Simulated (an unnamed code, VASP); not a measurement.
**One calculation of GaP, two programs**

POSCAR

```
GaP
1.0
    0.0000000000      2.7611126650      2.7611126650
    2.7611126650      0.0000000000      2.7611126650
    2.7611126650      2.7611126650      0.0000000000
Ga P
1 1
Direct
    0.0000000000      0.0000000000      0.0000000000
    0.2500000000      0.2500000000      0.2500000000
```

INCAR.step1

```
SYSTEM = GaP
PREC = Accurate
ENCUT = 400
EDIFF = 1E-5
ISMEAR = 0
SIGMA = 0.01
LREAL = .False.
LASPH = .True.
NELM = 120
ALGO = Normal
ISIF = 2
LWAVE = .True.
LCHARG = .False.
GGA = PE
NBANDS = 16
GGA_COMPAT = .False.
```

Contents of INCAR.step2:

```
SYSTEM = GaP
PREC = Accurate
ENCUT = 400
EDIFF = 1E-6
ISMEAR = 0
SIGMA = 0.01
LREAL = .False.
LASPH = .True.
NELM = 120
ALGO = Normal
ISIF = 2
LWAVE = .False.
LCHARG = .False.
GGA = B5
LHFCALC = .True.
AEXX = 0.2
AGGAX = 0.72
AGGAC = 0.81
ALDAC = 0.19
PRECFOCK = Normal
ISTART = 1
NBANDS = 16
GGA_COMPAT = .False.
```

File KPOINTS:

```
Automatic mesh
0
Gamma
  5 5 5
  0 0 0
```

Contents of input.yaml:

```yaml
crystal:
  lattice: { a: 5.52222533, b: 5.52222533, c: 5.52222533, alpha: 90.0, beta: 90.0, gamma: 90.0 }
  space_group: 216
  reduce_to_primitive: true
  atoms:
    - { symbol: Ga, wyckoff: "4a", position: [0.0, 0.0, 0.0] }
    - { symbol: P, wyckoff: "4c", position: [0.25, 0.25, 0.25] }
hamiltonian:
  xc: b3lyp5
  pseudopotentials: { kind: paw, source: dft }
kpoints:
  mp_grid: { grid: [5, 5, 5] }
scf:
  occupations: { method: fixed }
output:
  forces: true
  stress: true
  eigenvalues: true
```

Change from the starting cell: volume scaled by 1.04.

Alike in both runs: task single point; functional B3LYP5; k mesh 5 × 5 × 5; no spin polarisation.

```csv
,VASP,unnamed code
version,VASP 6.6.1,unnamed code
potentials or method,"VASP PAW PBE potentials, release 64 (Ga_d, P)",unnamed-code PAW earlier set
plane-wave cutoff (eV),400,1020
occupations,"gaussian, width 0.01 eV",fixed
valence electrons in the cell,18,26
```

|  | VASP | unnamed code | unnamed code less VASP |
| --- | --- | --- | --- |
| gap on the k mesh at the Fermi level (eV) | 2.70 | 2.65 | -0.052 |
| least direct gap on the mesh (eV) | 2.70 | 2.65 | -0.052 |

VASP's potentials were made for PBE, not for B3LYP5. VASP's potentials hold 18 valence electrons a cell and the unnamed code's 26, so a difference there can come from the potentials and not from the codes.

Noted on the unnamed code's run: odd divisions of the mesh miss points on the zone boundary, where band edges often lie, so the gap on the mesh can be too wide.

How long it took:

|  | VASP | unnamed code |
| --- | --- | --- |
| wall time | not given | 160 s |
| run on | 1 core | 1 thread |
| processor | AMD EPYC 9R45 (Zen 5) | Arm Neoverse V1 |
| launch command | `mpirun -np 1 vasp_std > vasp.out` | `dft run input.yaml --threads 1 --pin off --max-ram 2560MiB --backend cpu --events-out ev --progress --plain --runs-dir out` |

Each time is that of a single run on a host shared with other jobs, which can slow it. A time includes anything else that the run computed. The unnamed code was a development build.
